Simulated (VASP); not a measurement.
Here is a VASP 6.6.1 calculation.

INCAR

```
SYSTEM = Ti3H
PREC = Accurate ; ENCUT = 520
EDIFF = 1E-7 ; ISMEAR = 0
SIGMA = 0.1 ; LREAL = .FALSE.
LASPH = .TRUE. ; NELM = 60
ALGO = Normal ; ISIF = 2
LWAVE = .FALSE. ; LCHARG = .FALSE.
LDIPOL = .TRUE. ; IDIPOL = 3
DIPOL = 0.5 0.5 0.315 ; GGA = PE
NBANDS = 47
```

File KPOINTS:

```
regular mesh
0
G
  6 6 1
  0 0 0
```

The input POSCAR:

```
Ti3H
1.0
    4.6037402166      0.0000000000      0.0000000000
   -2.3018701083      3.9869559800      0.0000000000
    0.0000000000      0.0000000000     22.4968207969
Ti H
6 2
Direct
    0.6666666667      0.3333333333      0.1778029010
    0.3333333333      0.6666666667      0.2195747826
    0.0000000000      0.0000000000      0.2613466643
    0.6666666667      0.3333333333      0.2980472831
    0.3333333333      0.6666666667      0.3304570154
    0.0000000000      0.0000000000      0.3776898467
    0.2757079166      0.7242920834      0.4261411372
    0.3909587501      0.6090412499      0.4261411372
```

Potentials or basis: VASP PAW PBE potentials, release 64 (Ti_sv, H).

Command:

```bash
$ cat potpaw_PBE.64/Ti_sv/POTCAR potpaw_PBE.64/H/POTCAR > POTCAR
$ mpirun -np 1 vasp_std > vasp.out
```

Task: Predict the largest force.

Result: 1.700 eV/Å.

Task: What does it give for the band gap on the k mesh?

Result: Zero (bands 37 and 38 overlap by 0.19 eV).

Forces in eV/Å, atoms in the order of the input:
```
Ti  -0.008  0.005  0.035
Ti  -0.011  0.006  0.169
Ti  -0.027  0.015 -0.395
Ti   0.001  0.000 -0.172
Ti  -0.076  0.044  1.698
Ti   0.044 -0.026 -0.266
H    0.369 -0.213 -0.520
H   -0.292  0.169 -0.548
```

Timing: the PBE single point behind this (8 atoms in its input) took 6.9 min on one MPI rank of AMD EPYC 9R45 (Zen 5). The host was shared with other jobs, which can slow a run.
